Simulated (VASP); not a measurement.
Input of a VASP 6.6.1 run:

Contents of INCAR:

```
SYSTEM = AlRh
PREC = Accurate ; ENCUT = 500
EDIFF = 1E-6 ; ISMEAR = 1
SIGMA = 0.1 ; LREAL = .FALSE.
LASPH = .TRUE. ; NELM = 120
ALGO = Normal ; ISIF = 2
LWAVE = .FALSE. ; LCHARG = .FALSE.
GGA = CA ; NBANDS = 16
GGA_COMPAT = .FALSE.
```

KPOINTS

```
Automatic mesh
0
G
  7 7 7
  0 0 0
```

The input POSCAR:

```
AlRh
1.0
    2.9773200000      0.0000000000      0.0000000000
    0.0000000000      2.9773200000      0.0000000000
    0.0000000000      0.0000000000      2.9773200000
Al Rh
1 1
Direct
    0.0281400000      0.0348000000      0.9817725494
    0.5135800000      0.4083200000      0.4864700000
```

Potentials or basis: VASP PAW LDA potentials, release 64 (Al, Rh_pv).

The run is started by

```bash
$ cat potpaw_LDA.64/Al/POTCAR potpaw_LDA.64/Rh_pv/POTCAR > POTCAR
$ mpirun -np 1 vasp_std > vasp.out
```

Task: Predict the pressure.

Result: 4.8 GPa.

Task: Predict the band gap on the k mesh.

Result: Zero (band 9 reaches 12.48 eV, above the bottom of band 10 at 11.20 eV).

Task: Predict the largest force.

Result: 2.359 eV/Å.

Stress tensor (GPa, compression positive):
```
 6.91  2.63 -0.14
 2.63  0.33 -0.85
-0.14 -0.85  7.06
```

Caveat: forces of over 1 eV/Å act on the atoms, so gaps and moduli don't describe the material at rest.

Time and hardware: the LDA single point behind this (2 atoms in its input) took 38 s of wall time on one MPI rank of Intel Xeon 6975P-C. The host was shared, so the time is rough.
